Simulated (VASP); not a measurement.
GaAs (gw), 2 atoms in the cell. Symmetry: Imm2, No. 44, orthorhombic system. Conventional cell: a = 3.962 Å, b = 4.025 Å, c = 5.603 Å, α = 90.00°, β = 90.00°, γ = 90.00°. Within 3.2 Å of Ga (site symmetry mm2) lie 4 As at 2.43 to 2.44 Å. Within 3.2 Å of As (site symmetry mm2) lie 4 Ga at 2.43 to 2.44 Å. 

| Property | Result |
| --- | --- |
| Program | VASP 6.6.1 |
| Task | single point |
| Functional | PBEsol |
| Potentials or basis | VASP PAW PBE potentials, release 64 (Ga_d, As) |
| Cutoff | 500 eV |
| k mesh | 4 × 4 × 4 |
| Occupations | gaussian, width 0.01 eV |
| Spin | no spin polarisation |
| Dipole correction | no |
| Further INCAR settings | ALGO = Normal; EDIFF = 1e-06; NBANDS = 16 |

Potentials or basis: VASP PAW PBE potentials, release 64 (Ga_d, As).

The run is started by

```console
$ cat potpaw_PBE.64/Ga_d/POTCAR potpaw_PBE.64/As/POTCAR > POTCAR
$ mpirun -np 1 vasp_std > vasp.out
```

Hardware: 1 thread of AMD EPYC 7R43 64-Core Processor (Zen 3), on a shared host.

Problem. Estimate the wall time of this run.

Solution. Wall time 31 s on 1 thread of AMD EPYC 7R43 64-Core Processor (Zen 3), on a shared host, peak memory 0.13 GiB. Counts: scf iterations 12, k points 18.
